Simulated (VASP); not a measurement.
# N (P-1) in VASP: further runs

Runs on N. Level: PBEsol. Tasks: single point.

Everything below comes from runs of VASP 6.6.1. Logs are shortened: lines on timing, memory, paths and dates and some standing lists are left out, and cuts for length are marked.

### Step 1. The cell of the first run

The typed cell holds 8 atoms: a = 4.626 Å, b = 4.626 Å, c = 17.261 Å, α = 91.92°, β = 88.08°, γ = 60.00°.

### Step 2. Single point, PBEsol (the part above a cut slid along it)

Contents of INCAR:

```
SYSTEM = N
ALGO = Normal
EDIFF = 1E-7
ENCUT = 520
GGA = PS
ISIF = 2
ISMEAR = 0
LASPH = .TRUE.
LCHARG = .FALSE.
LREAL = .FALSE.
LWAVE = .FALSE.
NBANDS = 30
NELM = 80
PREC = Accurate
SIGMA = 0.05
```

Contents of KPOINTS:

```
k-points
0
G
  6 6 2
  0 0 0
```

Contents of POSCAR:

```
N
1.0
   -4.6258169325      0.0000000000      0.0000000000
   -2.3129084662     -4.0060749768      0.0000000000
   -0.5782271166      1.0015187442     17.2224973438
N
8
Direct
    0.1472448658      0.5194218009      0.7443538701
    0.2490194304      0.4176472363      0.3372556119
    0.1632108249      0.5034558418      0.6804900338
    0.2649853894      0.4016812772      0.2733917756
    0.6332400460      0.7000932873      0.1337064827
    0.5314654814      0.8018678519      0.5408047410
    0.6492060051      0.6841273283      0.0698426464
    0.5474314405      0.7859018928      0.4769409047
```

Potentials or basis: VASP PAW PBE potentials, release 64 (N).

Run with:

```
$ cat potpaw_PBE.64/N/POTCAR > POTCAR
$ mpirun -np 1 vasp_std > vasp.out
```

OUTCAR:

```text
SYSTEM = N
   EDIFF = 1E-7
   ENCUT = 520
   GGA = PS
   ISIF = 2
   ISMEAR = 0
   LASPH = .TRUE.
   LREAL = .FALSE.
   NELM = 80
   PREC = Accurate

 ion  position               nearest neighbor table
   1  0.147  0.519  0.744-   3 1.10
   2  0.249  0.418  0.337-   4 1.10
   3  0.163  0.503  0.680-   1 1.10
   4  0.265  0.402  0.273-   2 1.10
   5  0.633  0.700  0.134-   7 1.10
   6  0.531  0.802  0.541-   8 1.10
   7  0.649  0.684  0.070-   5 1.10
   8  0.547  0.786  0.477-   6 1.10

  LATTYP: Found a base centered monoclinic cell.
 ALAT       =     4.6258169325
 B/A-ratio  =     1.7320508076
 C/A-ratio  =     3.7315096241
 COS(beta)  =    -0.0669970133

  Lattice vectors:

 A1 = (  -2.3129084662,  -4.0060749768,   0.0000000000)
 A2 = (   4.6258169325,   0.0000000000,   0.0000000000)
 A3 = (  -0.5782271166,   1.0015187442,  17.2224973438)

Analysis of symmetry for initial positions (statically):
=====================================================================
 Subroutine PRICEL returns:
 Original cell was already a primitive cell.

 Routine SETGRP: Setting up the symmetry group for a
 base centered monoclinic supercell.

 Subroutine GETGRP returns: Found  2 space group operations
 (whereof  1 operations were pure point group operations)
 out of a pool of  4 trial point group operations.

The static configuration has the point symmetry C_1 .
 The point group associated with its full space group is S_2 .

Analysis of symmetry for dynamics (positions and initial velocities):
=====================================================================
 Subroutine PRICEL returns:
 Original cell was already a primitive cell.

 Routine SETGRP: Setting up the symmetry group for a
 base centered monoclinic supercell.

 Subroutine GETGRP returns: Found  2 space group operations
 (whereof  1 operations were pure point group operations)
 out of a pool of  4 trial point group operations.

The dynamic configuration has the point symmetry C_1 .
 The point group associated with its full space group is S_2 .

 Subroutine INISYM returns: Found  2 space group operations
 (whereof  1 operations are pure point group operations),
 and found     1 'primitive' translations

----------------------------------------------------------------------------------------

                                     Primitive cell

  volume of cell :     319.1565

  direct lattice vectors                    reciprocal lattice vectors
    -4.625816933  0.000000000  0.000000000    -0.216178032  0.124810445 -0.014515897
    -2.312908466 -4.006074977  0.000000000     0.000000000 -0.249620890  0.014515897
    -0.578227117  1.001518744 17.222497344     0.000000000  0.000000000  0.058063589

  length of vectors
     4.625816933  4.625816932 17.261280403     0.250042596  0.250042596  0.058063589

  position of ions in fractional coordinates (direct lattice)
     0.147244866  0.519421801  0.744353870
     0.249019430  0.417647236  0.337255612
     0.163210825  0.503455842  0.680490034
     0.264985389  0.401681277  0.273391776
     0.633240046  0.700093287  0.133706483
     0.531465481  0.801867852  0.540804741
     0.649206005  0.684127328  0.069842646
     0.547431440  0.785901893  0.476940905

  ion indices of the primitive-cell ions
   primitive index   ion index
                 1           1
                 2           2
                 3           3
                 4           4
                 5           5
                 6           6
                 7           7
                 8           8

----------------------------------------------------------------------------------------

 KPOINTS: k-points

Automatic generation of k-mesh.
 Grid dimensions read from file:
 generate k-points for:    6    6    2

 Generating k-lattice:

  Cartesian coordinates                     Fractional coordinates (reciprocal lattice)
    -0.036029672  0.020801741 -0.002419316     0.166666667  0.000000000  0.000000000
     0.000000000 -0.041603482  0.002419316     0.000000000  0.166666667  0.000000000
     0.000000000  0.000000000  0.029031794     0.000000000  0.000000000  0.500000000

  Length of vectors
     0.041673766  0.041673766  0.029031794

  Shift w.r.t. Gamma in fractional coordinates (k-lattice)
     0.000000000  0.000000000  0.000000000

 Subroutine IBZKPT returns following result:
 ===========================================

 Found     40 irreducible k-points:

 Following reciprocal coordinates:
            Coordinates               Weight
  0.000000  0.000000  0.000000      1.000000
  0.166667 -0.000000  0.000000      2.000000
  0.000000  0.166667 -0.000000      2.000000
  0.333333 -0.000000  0.000000      2.000000
  0.000000  0.333333 -0.000000      2.000000
  0.500000 -0.000000  0.000000      1.000000
[... 16 lines left out ...]
  0.000000  0.166667  0.500000      2.000000
  0.333333 -0.000000  0.500000      2.000000
 [... further k-points ...]
   k-points           NKPTS =     40   k-points in BZ     NKDIM =     40   number of bands    NBANDS=     30
   number of dos      NEDOS =    301   number of ions     NIONS =      8
   total plane-waves  NPLWV = 165888
   dimension x,y,z NGX =    36 NGY =   36 NGZ =  128
   dimension x,y,z NGXF=    72 NGYF=   72 NGZF=  256
   ions per type =               8
   NGX,Y,Z   is equivalent  to a cutoff of  12.94, 12.94, 12.33 a.u.
   NGXF,Y,Z  is equivalent  to a cutoff of  25.88, 25.88, 24.66 a.u.
 SYSTEM =  N
   PREC   = accura    normal or accurate (medium, high low for compatibility)
   ISTART =      0    job   : 0-new  1-cont  2-samecut
   ICHARG =      2    charge: 1-file 2-atom 10-const
   ISPIN  =      1    spin polarized calculation?
   LNONCOLLINEAR =      F non collinear calculations
   LSORBIT =      F    spin-orbit coupling
   LASPH  =      T    aspherical Exc in radial PAW
   ENCUT  =  520.0 eV  38.22 Ry    6.18 a.u.   8.60  8.60 32.09*2*pi/ulx,y,z
   NELM   =     80;   NELMIN=  2; NELMDL= -5     # of ELM steps
   EDIFF  = 0.1E-06   stopping-criterion for ELM
   LREAL  =      F    real-space projection
   EDIFFG = 0.1E-05   stopping-criterion for IOM
   NSW    =      0    number of steps for IOM
   IBRION =     -1    ionic relax: 0-MD 1-quasi-New 2-CG
   NFREE  =      0    steps in history (QN), initial steepest desc. (CG)
   ISIF   =      2    stress and relaxation
   ISYM   =      2    0-nonsym 1-usesym 2-fastsym
   POTIM  = 0.5000    time-step for ionic-motion
   TEBEG  =    0.0;   TEEND  =   0.0 temperature during run
   PSTRESS=    0.0 pullay stress
   NELECT =      40.0000    total number of electrons
   NUPDOWN=      -1.0000    fix difference up-down
   EMIN   =  10.00;   EMAX   =-10.00  energy-range for DOS
   EFERMI =   0.00;   METHOD = LEGACY
   ISMEAR =     0;   SIGMA  =   0.05  broadening in eV -4-tet -1-fermi 0-gaus
   EFERMI_NEDOS =   21; number of points for ismear=-14 and -15
   IALGO  =     38    algorithm
   IMIX   =      4    mixing-type and parameters
     AMIX     =   0.40;   BMIX     =  1.00
     AMIX_MAG =   1.60;   BMIX_MAG =  1.00
  volume/ion in A,a.u.               =      39.89       269.22
  Fermi-wavevector in a.u.,A,eV,Ry     =   0.819270  1.548195  9.132271  0.671203
  Thomas-Fermi vector in A             =   1.930045
   LORBIT       =      0    0 simple, 1 ext, 2 COOP (PROOUT), +10 PAW based schemes
   GGA     = PS    functional components
   LHFCALC =     F    Hartree Fock is set to
   AEXX    =    0.0000 exact exchange contribution
   IVDW    =     0    specifies the selected vdW correction
   LEPSILON=     F    determine dielectric tensor
   LRPA    =     F    only Hartree local field effects (RPA)
 non-spin polarized calculation
 Gauss-broadening in eV      SIGMA  =   0.05
  energy-cutoff  :      520.00
  volume of cell :      319.16
 maximum number of plane-waves:      8619
 NGX is ok and might be reduce to    36

 number of electron      39.9999999 magnetization

 Free energy of the ion-electron system (eV)
  ---------------------------------------------------
  ext. energy  EPLUGINS =         0.00000000
  ---------------------------------------------------
  free energy    TOTEN  =       -68.24378761 eV

  energy without entropy =      -68.24378761  energy(sigma->0) =      -68.24378761

 E-fermi :  -7.6713     XC(G=0):  -4.4037

 val. band max:       -7.9613444553   @ k =   0.0000   0.0000   0.0000
 cond. band min:      -0.4985804776   @ k =  -0.3333   0.3333   0.0000
 fundamental gap:      7.4627639777
 Fermi energy:        -7.6713119869

 k-point     1 :       0.0000    0.0000    0.0000
  band No.  band energies     occupation
      1     -26.4134      2.00000
      2     -26.4069      2.00000
      3     -26.3982      2.00000
      4     -26.3974      2.00000
      5     -11.6399      2.00000
      6     -11.5215      2.00000
[... 22 lines left out ...]
     29       1.4353      0.00000
     30       1.9022      0.00000

 k-point     2 :       0.1667   -0.0000    0.0000
  band No.  band energies     occupation
      1     -26.4118      2.00000
      2     -26.4060      2.00000
      3     -26.3975      2.00000
      4     -26.3969      2.00000
      5     -11.6115      2.00000
      6     -11.5058      2.00000
[... 22 lines left out ...]
     29       1.6805      0.00000
     30       2.1271      0.00000

 k-point     3 :       0.0000    0.1667   -0.0000
  band No.  band energies     occupation
      1     -26.4118      2.00000
      2     -26.4060      2.00000
      3     -26.3975      2.00000
      4     -26.3969      2.00000
      5     -11.6115      2.00000
      6     -11.5058      2.00000
[... 22 lines left out ...]
     29       1.6804      0.00000
     30       2.1279      0.00000

 k-point     4 :       0.3333   -0.0000    0.0000
  band No.  band energies     occupation
      1     -26.4085      2.00000
      2     -26.4044      2.00000
      3     -26.3960      2.00000
      4     -26.3958      2.00000
      5     -11.5414      2.00000
      6     -11.4694      2.00000
[... 22 lines left out ...]
     29       2.3410      0.00000
     30       2.7247      0.00000

 k-point     5 :       0.0000    0.3333   -0.0000
  band No.  band energies     occupation
      1     -26.4085      2.00000
      2     -26.4044      2.00000
      3     -26.3960      2.00000
      4     -26.3958      2.00000
      5     -11.5414      2.00000
      6     -11.4693      2.00000
[... 22 lines left out ...]
     29       2.3373      0.00000
     30       2.7449      0.00000
[... 526 lines left out ...]
     29       1.4349      0.00000
     30       1.8225      0.00000

 k-point    22 :       0.1667   -0.0000    0.5000
  band No.  band energies     occupation
      1     -26.4118      2.00000
      2     -26.4060      2.00000
      3     -26.3975      2.00000
      4     -26.3969      2.00000
      5     -11.6113      2.00000
      6     -11.5067      2.00000
[... 22 lines left out ...]
     29       1.6823      0.00000
     30       2.0338      0.00000

 k-point    23 :       0.0000    0.1667    0.5000
  band No.  band energies     occupation
      1     -26.4118      2.00000
      2     -26.4060      2.00000
      3     -26.3975      2.00000
      4     -26.3969      2.00000
      5     -11.6113      2.00000
      6     -11.5067      2.00000
[... 22 lines left out ...]
     29       1.6824      0.00000
     30       2.0341      0.00000

 k-point    24 :       0.3333   -0.0000    0.5000
  band No.  band energies     occupation
      1     -26.4085      2.00000
      2     -26.4044      2.00000
      3     -26.3960      2.00000
      4     -26.3958      2.00000
      5     -11.5413      2.00000
      6     -11.4698      2.00000
[... 22 lines left out ...]
     29       2.3581      0.00000
     30       2.6069      0.00000

 [... further k-points ...]

------------------------ aborting loop because EDIFF is reached ----------------------------------------

  FORCE on cell =-STRESS in cart. coord.  units (eV):
  Direction    XX          YY          ZZ          XY          YZ          ZX
  --------------------------------------------------------------------------------------
  -------------------------------------------------------------------------------------
  Total       -0.1948797     -0.1952077      7.9427865     -0.0000352      0.0000374      0.0000658
  in kB       -0.9783032     -0.9799501     39.8730844     -0.0001768      0.0001878      0.0003304
  external PRESSURE =      12.6382770 kB  Pullay stress =       0.0000000 kB

 VOLUME and BASIS-vectors are now :
 -----------------------------------------------------------------------------
  energy-cutoff  :      520.00
  volume of cell :      319.16
      direct lattice vectors                 reciprocal lattice vectors
    -4.625816933  0.000000000  0.000000000    -0.216178032  0.124810445 -0.014515897
    -2.312908466 -4.006074977  0.000000000     0.000000000 -0.249620890  0.014515897
    -0.578227117  1.001518744 17.222497344     0.000000000  0.000000000  0.058063589

 POSITION                                       TOTAL-FORCE (eV/Angst)
 -----------------------------------------------------------------------------------
     -2.31291     -1.33536     12.81963        -0.000140      0.000045      1.892632
     -2.31291     -1.33536      5.80838         0.000020     -0.000037      1.883309
     -2.31291     -1.33536     11.71974         0.000095     -0.000051     -1.892913
     -2.31291     -1.33536      4.70849         0.000018     -0.000036     -1.883400
     -4.62582     -2.67072      2.30276        -0.000095      0.000051      1.892913
     -4.62582     -2.67072      9.31401        -0.000018      0.000036      1.883400
     -4.62582     -2.67072      1.20286         0.000140     -0.000045     -1.892632
     -4.62582     -2.67072      8.21411        -0.000020      0.000037     -1.883309
 -----------------------------------------------------------------------------------
    total drift:                               -0.000004      0.000004     -0.000061

  FREE ENERGIE OF THE ION-ELECTRON SYSTEM (eV)
  ---------------------------------------------------
  free  energy   TOTEN  =       -68.2437876121 eV

  energy  without entropy=      -68.2437876121  energy(sigma->0) =      -68.24378761
```

Wall time 16 min (1 thread of Intel Xeon 8259CL, shared host); peak memory 0.56 GiB.

What came out:

| Item | Value |
| --- | --- |
| Free energy | -68.2438 eV |
| Pressure | 1.3 GPa |
| Largest force | 1.893 eV/Å |
| Band gap on the k mesh | 7.46 eV (least direct gap 7.67 eV) |

Forces on the atoms (eV/Å):
```
N    0.000  0.000  1.893
N    0.000  0.000  1.883
N    0.000  0.000 -1.893
N    0.000  0.000 -1.883
N    0.000  0.000  1.893
N    0.000  0.000  1.883
N    0.000  0.000 -1.893
N    0.000  0.000 -1.883
```

Levels at points of the mesh, in eV from the valence-band top:
| k point | band 16 | band 17 | band 18 | band 19 | band 20 | band 21 | band 22 | band 23 | band 24 | band 25 |
| --- | --- | --- | --- | --- | --- | --- | --- | --- | --- | --- |
| (0.00, 0.00, 0.00) | -1.68 | -0.61 | -0.40 | -0.18 | 0.00 | 7.90 | 7.90 | 8.02 | 8.02 | 8.15 |
| (0.50, 0.00, 0.00) | -1.69 | -0.33 | -0.27 | -0.20 | -0.14 | 7.56 | 7.69 | 7.72 | 7.87 | 7.91 |
| (0.00, 0.50, 0.00) | -1.69 | -0.33 | -0.27 | -0.20 | -0.14 | 7.56 | 7.70 | 7.72 | 7.85 | 7.91 |
| (0.50, 0.50, 0.00) | -1.69 | -0.33 | -0.27 | -0.20 | -0.14 | 7.56 | 7.70 | 7.72 | 7.86 | 7.91 |
| (0.00, 0.00, 0.50) | -1.68 | -0.61 | -0.41 | -0.17 | 0.00 | 7.90 | 7.90 | 8.02 | 8.02 | 8.15 |
| (0.50, 0.00, 0.50) | -1.69 | -0.33 | -0.27 | -0.20 | -0.14 | 7.56 | 7.70 | 7.73 | 7.86 | 7.91 |
| (0.00, 0.50, 0.50) | -1.69 | -0.33 | -0.28 | -0.20 | -0.14 | 7.57 | 7.68 | 7.73 | 7.87 | 7.91 |
| (0.50, 0.50, 0.50) | -1.69 | -0.33 | -0.27 | -0.20 | -0.14 | 7.57 | 7.69 | 7.72 | 7.87 | 7.91 |

Caveat: the cell differs from its parent crystal (the part above a cut slid along it); the standard files for N, O and F lose accuracy on very short bonds; this functional lacks dispersion, which holds the molecules together, so the pressure and a relaxed volume are unreliable; the PAW data sets were made with another functional, which shifts forces and pressure a little. A k mesh can miss the band edges.

(Part 1 of 2 ends here.)
